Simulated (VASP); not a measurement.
# SbO4 (P-3m1) in VASP: single point with PBE

Aim: the single point of SbO4 with PBE.

Program: VASP 6.6.1. These are calculated values, not measurements. Logs are shortened: lines on timing, memory, paths and dates and some standing lists are left out, and cuts for length are marked.

## (1) The cell of the first run

The structure is trigonal, space group P-3m1 (No. 164). The conventional cell has a = 3.380 Å, b = 3.380 Å, c = 8.756 Å, α = 90.00°, β = 90.00°, γ = 120.00°. Sb (site symmetry -3m) has 6 O at 2.17 Å within 2.9 Å. Within 1.6 Å of O (site symmetry 3m) lie 1 O at 1.22 Å. O (site symmetry 3m) has 3 Sb at 2.17 Å and 3 O at 2.73 Å within 2.9 Å.

## (2) Single point, PBE

INCAR

```
  ALGO = Normal
  EDIFF = 1E-6
  ENCUT = 600
  GGA = PE
  GGA_COMPAT = False
  ISIF = 2
  ISMEAR = 0
  LASPH = True
  LCHARG = True
  LELF = True
  LREAL = False
  LVHAR = True
  LWAVE = False
  NBANDS = 22
  NELM = 120
  PREC = Accurate
  SIGMA = 0.1
```

KPOINTS

```
k-points
0
Gamma
  6 6 2
```

POSCAR

```
SbO4
1.0
    3.3797633716      0.0000000000      0.0000000000
   -1.6898816858      2.9269609386      0.0000000000
    0.0000000000      0.0000000000      8.7561485422
Sb O
1 4
Direct
    0.0000000000      0.0000000000      0.0000000000
    0.0000000000      0.0000000000      0.4301216749
    0.0000000000      0.0000000000      0.5698783251
    0.6666666667      0.3333333333      0.8907432236
    0.3333333333      0.6666666667      0.1092567764
```

Potentials or basis: VASP PAW PBE potentials, release 64 (Sb, O).

Launch:

```
$ cat potpaw_PBE.64/Sb/POTCAR potpaw_PBE.64/O/POTCAR > POTCAR
$ mpirun -np 1 vasp_std > vasp.out
```

OUTCAR:

```text
EDIFF = 1E-6
   ENCUT = 600
   GGA = PE
   ISIF = 2
   ISMEAR = 0
   LASPH = True
   LREAL = False
   NELM = 120
   PREC = Accurate

 ion  position               nearest neighbor table
   1  0.000  0.000  0.000-   4 2.17   5 2.17   4 2.17   5 2.17   4 2.17   5 2.17
   2  0.000  0.000  0.430-   3 1.22
   3  0.000  0.000  0.570-   2 1.22
   4  0.667  0.333  0.891-   1 2.17   1 2.17   1 2.17
   5  0.333  0.667  0.109-   1 2.17   1 2.17   1 2.17

  LATTYP: Found a hexagonal cell.
 ALAT       =     3.3797633716
 C/A-ratio  =     2.5907578666

  Lattice vectors:

 A1 = (   3.3797633716,   0.0000000000,   0.0000000000)
 A2 = (  -1.6898816858,   2.9269609386,   0.0000000000)
 A3 = (   0.0000000000,   0.0000000000,   8.7561485422)

Analysis of symmetry for initial positions (statically):
=====================================================================
 Subroutine PRICEL returns:
 Original cell was already a primitive cell.

 Routine SETGRP: Setting up the symmetry group for a
 hexagonal supercell.

 Subroutine GETGRP returns: Found 12 space group operations
 (whereof 12 operations were pure point group operations)
 out of a pool of 24 trial point group operations.

The static configuration has the point symmetry D_3d.

Analysis of symmetry for dynamics (positions and initial velocities):
=====================================================================
 Subroutine PRICEL returns:
 Original cell was already a primitive cell.

 Routine SETGRP: Setting up the symmetry group for a
 hexagonal supercell.

 Subroutine GETGRP returns: Found 12 space group operations
 (whereof 12 operations were pure point group operations)
 out of a pool of 24 trial point group operations.

The dynamic configuration has the point symmetry D_3d.

 Subroutine INISYM returns: Found 12 space group operations
 (whereof 12 operations are pure point group operations),
 and found     1 'primitive' translations

----------------------------------------------------------------------------------------

                                     Primitive cell

  volume of cell :      86.6196

  direct lattice vectors                    reciprocal lattice vectors
     3.379763372  0.000000000  0.000000000     0.295878702  0.170825648  0.000000000
    -1.689881686  2.926960939  0.000000000     0.000000000  0.341651297  0.000000000
     0.000000000  0.000000000  8.756148542     0.000000000  0.000000000  0.114205463

  length of vectors
     3.379763372  3.379763372  8.756148542     0.341651297  0.341651297  0.114205463

  position of ions in fractional coordinates (direct lattice)
     0.000000000  0.000000000  0.000000000
     0.000000000  0.000000000  0.430121675
     0.000000000  0.000000000  0.569878325
     0.666666667  0.333333333  0.890743224
     0.333333333  0.666666667  0.109256776

  ion indices of the primitive-cell ions
   primitive index   ion index
                 1           1
                 2           2
                 3           3
                 4           4
                 5           5

----------------------------------------------------------------------------------------

 KPOINTS: k-points

Automatic generation of k-mesh.
 Grid dimensions read from file:
 generate k-points for:    6    6    2

 Generating k-lattice:

  Cartesian coordinates                     Fractional coordinates (reciprocal lattice)
     0.049313117  0.028470941  0.000000000     0.166666667 -0.000000000  0.000000000
     0.000000000  0.056941883  0.000000000     0.000000000  0.166666667  0.000000000
     0.000000000  0.000000000  0.057102732     0.000000000  0.000000000  0.500000000

  Length of vectors
     0.056941883  0.056941883  0.057102732

  Shift w.r.t. Gamma in fractional coordinates (k-lattice)
     0.000000000  0.000000000  0.000000000

 Subroutine IBZKPT returns following result:
 ===========================================

 Found     14 irreducible k-points:

 Following reciprocal coordinates:
            Coordinates               Weight
  0.000000  0.000000  0.000000      1.000000
  0.166667 -0.000000  0.000000      6.000000
  0.333333 -0.000000  0.000000      6.000000
  0.500000 -0.000000  0.000000      3.000000
  0.166667  0.166667  0.000000      6.000000
  0.333333  0.166667  0.000000     12.000000
  0.333333  0.333333  0.000000      2.000000
  0.000000  0.000000  0.500000      1.000000
  0.166667 -0.000000  0.500000      6.000000
  0.333333 -0.000000  0.500000      6.000000
  0.500000 -0.000000  0.500000      3.000000
  0.166667  0.166667  0.500000      6.000000
  0.333333  0.166667  0.500000     12.000000
  0.333333  0.333333  0.500000      2.000000
   k-points           NKPTS =     14   k-points in BZ     NKDIM =     14   number of bands    NBANDS=     22
   number of dos      NEDOS =    301   number of ions     NIONS =      5
   total plane-waves  NPLWV =  54880
   dimension x,y,z NGX =    28 NGY =   28 NGZ =   70
   dimension x,y,z NGXF=    56 NGYF=   56 NGZF=  140
   ions per type =               1   4
   NGX,Y,Z   is equivalent  to a cutoff of  13.77, 13.77, 13.29 a.u.
   NGXF,Y,Z  is equivalent  to a cutoff of  27.55, 27.55, 26.58 a.u.
 SYSTEM =  unknown system
   PREC   = accura    normal or accurate (medium, high low for compatibility)
   ISTART =      0    job   : 0-new  1-cont  2-samecut
   ICHARG =      2    charge: 1-file 2-atom 10-const
   ISPIN  =      1    spin polarized calculation?
   LNONCOLLINEAR =      F non collinear calculations
   LSORBIT =      F    spin-orbit coupling
   LASPH  =      T    aspherical Exc in radial PAW
   ENCUT  =  600.0 eV  44.10 Ry    6.64 a.u.   6.75  6.75 17.49*2*pi/ulx,y,z
   NELM   =    120;   NELMIN=  2; NELMDL= -5     # of ELM steps
   EDIFF  = 0.1E-05   stopping-criterion for ELM
   LREAL  =      F    real-space projection
   EDIFFG = 0.1E-04   stopping-criterion for IOM
   NSW    =      0    number of steps for IOM
   IBRION =     -1    ionic relax: 0-MD 1-quasi-New 2-CG
   NFREE  =      0    steps in history (QN), initial steepest desc. (CG)
   ISIF   =      2    stress and relaxation
   ISYM   =      2    0-nonsym 1-usesym 2-fastsym
   POTIM  = 0.5000    time-step for ionic-motion
   TEBEG  =    0.0;   TEEND  =   0.0 temperature during run
   PSTRESS=    0.0 pullay stress
   NELECT =      29.0000    total number of electrons
   NUPDOWN=      -1.0000    fix difference up-down
   EMIN   =  10.00;   EMAX   =-10.00  energy-range for DOS
   EFERMI =   0.00;   METHOD = LEGACY
   ISMEAR =     0;   SIGMA  =   0.10  broadening in eV -4-tet -1-fermi 0-gaus
   EFERMI_NEDOS =   21; number of points for ismear=-14 and -15
   IALGO  =     38    algorithm
   IMIX   =      4    mixing-type and parameters
     AMIX     =   0.40;   BMIX     =  1.00
     AMIX_MAG =   1.60;   BMIX_MAG =  1.00
  volume/ion in A,a.u.               =      17.32       116.91
  Fermi-wavevector in a.u.,A,eV,Ry     =   1.136760  2.148165 17.581760  1.292223
  Thomas-Fermi vector in A             =   2.273465
   LORBIT       =      0    0 simple, 1 ext, 2 COOP (PROOUT), +10 PAW based schemes
   GGA     = PE    functional components
   LHFCALC =     F    Hartree Fock is set to
   AEXX    =    0.0000 exact exchange contribution
   IVDW    =     0    specifies the selected vdW correction
   LEPSILON=     F    determine dielectric tensor
   LRPA    =     F    only Hartree local field effects (RPA)
 non-spin polarized calculation
 Gauss-broadening in eV      SIGMA  =   0.10
  energy-cutoff  :      600.00
  volume of cell :       86.62
 maximum number of plane-waves:      2904
 NGX is ok and might be reduce to    28
   NGX = 13   NGY = 13   NGZ = 35

 number of electron      28.9999996 magnetization

 Free energy of the ion-electron system (eV)
  ---------------------------------------------------
  ext. energy  EPLUGINS =         0.00000000
  ---------------------------------------------------
  free energy    TOTEN  =       -26.14423762 eV

  energy without entropy =      -26.10308891  energy(sigma->0) =      -26.12366326

 E-fermi :   1.9725     XC(G=0):  -8.3156

 val. band max:        1.9479432353   @ k =   0.3333  -0.0000   0.5000
 cond. band min:       1.9812216787   @ k =   0.3333   0.1667   0.0000
 fundamental gap:      0.0332784433
 Fermi energy:         1.9724953819

 k-point     1 :       0.0000    0.0000    0.0000
  band No.  band energies     occupation
      1     -24.4591      2.00000
      2     -18.8971      2.00000
      3     -16.7628      2.00000
      4     -12.1316      2.00000
      5      -5.5914      2.00000
      6      -5.3189      2.00000
[... 14 lines left out ...]
     21       9.1678      0.00000
     22      11.3771      0.00000

 k-point     2 :       0.1667   -0.0000    0.0000
  band No.  band energies     occupation
      1     -24.4412      2.00000
      2     -18.6457      2.00000
      3     -16.6986      2.00000
      4     -12.0950      2.00000
      5      -6.3247      2.00000
      6      -5.4712      2.00000
[... 14 lines left out ...]
     21       9.5215      0.00000
     22      11.5809      0.00000

 k-point     3 :       0.3333   -0.0000    0.0000
  band No.  band energies     occupation
      1     -24.4049      2.00000
      2     -18.0034      2.00000
      3     -16.6603      2.00000
      4     -12.0204      2.00000
      5      -7.9299      2.00000
      6      -5.3824      2.00000
[... 14 lines left out ...]
     21      10.3686      0.00000
     22      10.4577      0.00000

 k-point     4 :       0.5000   -0.0000    0.0000
  band No.  band energies     occupation
      1     -24.3867      2.00000
      2     -17.4961      2.00000
      3     -16.7996      2.00000
      4     -11.9824      2.00000
      5      -8.6600      2.00000
      6      -5.2460      2.00000
[... 14 lines left out ...]
     21      10.9211      0.00000
     22      11.1019      0.00000

 k-point     5 :       0.1667    0.1667    0.0000
  band No.  band energies     occupation
      1     -24.4141      2.00000
      2     -18.1931      2.00000
      3     -16.6461      2.00000
      4     -12.0392      2.00000
      5      -7.5163      2.00000
      6      -5.4104      2.00000
[... 14 lines left out ...]
     21      10.1624      0.00000
     22      10.5546      0.00000

 k-point     6 :       0.3333    0.1667    0.0000
  band No.  band energies     occupation
      1     -24.3866      2.00000
      2     -17.5314      2.00000
      3     -16.7559      2.00000
      4     -11.9824      2.00000
      5      -8.6312      2.00000
      6      -5.2876      2.00000
[... 14 lines left out ...]
     21      10.8592      0.00000
     22      11.0097      0.00000

 k-point     7 :       0.3333    0.3333    0.0000
  band No.  band energies     occupation
      1     -24.3775      2.00000
      2     -17.0412      2.00000
      3     -17.0412      2.00000
      4     -11.9633      2.00000
      5      -8.9857      2.00000
      6      -5.2130      2.00000
[... 14 lines left out ...]
     21      10.7587      0.00000
     22      11.2750      0.00000

 k-point     8 :       0.0000    0.0000    0.5000
  band No.  band energies     occupation
      1     -24.4592      2.00000
      2     -18.8974      2.00000
      3     -16.7621      2.00000
      4     -12.1330      2.00000
      5      -5.4978      2.00000
      6      -5.4208      2.00000
[... 14 lines left out ...]
     21       8.7817      0.00000
     22      12.3533      0.00000

 k-point     9 :       0.1667   -0.0000    0.5000
  band No.  band energies     occupation
      1     -24.4411      2.00000
      2     -18.6459      2.00000
      3     -16.6980      2.00000
      4     -12.0957      2.00000
      5      -6.3240      2.00000
      6      -5.4730      2.00000
[... 14 lines left out ...]
     21       9.3283      0.00000
     22      11.5395      0.00000

 k-point    10 :       0.3333   -0.0000    0.5000
  band No.  band energies     occupation
      1     -24.4048      2.00000
      2     -18.0035      2.00000
      3     -16.6601      2.00000
      4     -12.0203      2.00000
      5      -7.9272      2.00000
      6      -5.4209      2.00000
[... 14 lines left out ...]
     21      10.1479      0.00000
     22      10.5116      0.00000

 k-point    11 :       0.5000   -0.0000    0.5000
  band No.  band energies     occupation
      1     -24.3865      2.00000
      2     -17.4961      2.00000
      3     -16.7997      2.00000
      4     -11.9824      2.00000
      5      -8.6553      2.00000
      6      -5.4105      2.00000
[... 14 lines left out ...]
     21      10.2918      0.00000
     22      11.7736      0.00000

 k-point    12 :       0.1667    0.1667    0.5000
  band No.  band energies     occupation
      1     -24.4140      2.00000
      2     -18.1932      2.00000
      3     -16.6458      2.00000
      4     -12.0393      2.00000
      5      -7.5140      2.00000
      6      -5.4400      2.00000
[... 14 lines left out ...]
     21       9.8592      0.00000
     22      10.6403      0.00000

 k-point    13 :       0.3333    0.1667    0.5000
  band No.  band energies     occupation
      1     -24.3866      2.00000
      2     -17.5314      2.00000
      3     -16.7559      2.00000
      4     -11.9827      2.00000
      5      -8.6261      2.00000
      6      -5.3721      2.00000
[... 14 lines left out ...]
     21      10.2135      0.00000
     22      11.4588      0.00000

 k-point    14 :       0.3333    0.3333    0.5000
  band No.  band energies     occupation
      1     -24.3774      2.00000
      2     -17.0412      2.00000
      3     -17.0412      2.00000
      4     -11.9642      2.00000
      5      -8.9793      2.00000
      6      -5.2465      2.00000
[... 14 lines left out ...]
     21      10.7314      0.00000
     22      10.7314      0.00000

------------------------ aborting loop because EDIFF is reached ----------------------------------------

  FORCE on cell =-STRESS in cart. coord.  units (eV):
  Direction    XX          YY          ZZ          XY          YZ          ZX
  --------------------------------------------------------------------------------------
  -------------------------------------------------------------------------------------
  Total       -0.5198776     -0.5198776      1.2110756      0.0000000      0.0000000     -0.0000000
  in kB       -9.6160198     -9.6160198     22.4009019      0.0000000      0.0000000     -0.0000000
  external PRESSURE =       1.0562874 kB  Pullay stress =       0.0000000 kB

 VOLUME and BASIS-vectors are now :
 -----------------------------------------------------------------------------
  energy-cutoff  :      600.00
  volume of cell :       86.62
      direct lattice vectors                 reciprocal lattice vectors
     3.379763372  0.000000000  0.000000000     0.295878702  0.170825648  0.000000000
    -1.689881686  2.926960939  0.000000000     0.000000000  0.341651297  0.000000000
     0.000000000  0.000000000  8.756148542     0.000000000  0.000000000  0.114205463

 POSITION                                       TOTAL-FORCE (eV/Angst)
 -----------------------------------------------------------------------------------
      0.00000      0.00000      0.00000         0.000000      0.000000      0.000000
      0.00000      0.00000      3.76621        -0.000000     -0.000000     -1.018506
      0.00000      0.00000      4.98994         0.000000      0.000000      1.018506
      1.68988      0.97565      7.79948         0.000000      0.000000      0.091698
     -0.00000      1.95131      0.95667         0.000000     -0.000000     -0.091698
 -----------------------------------------------------------------------------------
    total drift:                               -0.000000      0.000000      0.000000

  FREE ENERGIE OF THE ION-ELECTRON SYSTEM (eV)
  ---------------------------------------------------
  free  energy   TOTEN  =       -26.1442376166 eV

  energy  without entropy=      -26.1030889120  energy(sigma->0) =      -26.12366326
```

It took 40 s on 1 thread of Intel Xeon 8481C, shared host; peak memory 0.24 GiB.

What came out:

```yaml
Free_energy: -26.1442 eV
Pressure: 0.1 GPa
Largest_force: 1.019 eV/Å
Band_gap_on_the_k_mesh: zero (an odd number of electrons rules out a gap without spin polarisation)
```

Forces on the atoms (eV/Å):
```
Sb   0.000  0.000  0.000
O    0.000  0.000 -1.019
O    0.000  0.000  1.019
O    0.000  0.000  0.092
O    0.000  0.000 -0.092
```

Stress tensor (GPa, compression positive):
```
-0.96  0.00  0.00
 0.00 -0.96  0.00
 0.00  0.00  2.24
```

Caveat: the standard files for N, O and F lose accuracy on very short bonds; spin-orbit coupling is left out, which moves the levels of the heavy elements; an odd number of electrons without spin polarisation forces a metal; a magnetic or distorted state may lie lower.

The gap in the log of VASP goes by the Fermi energy; the results here count the filled bands.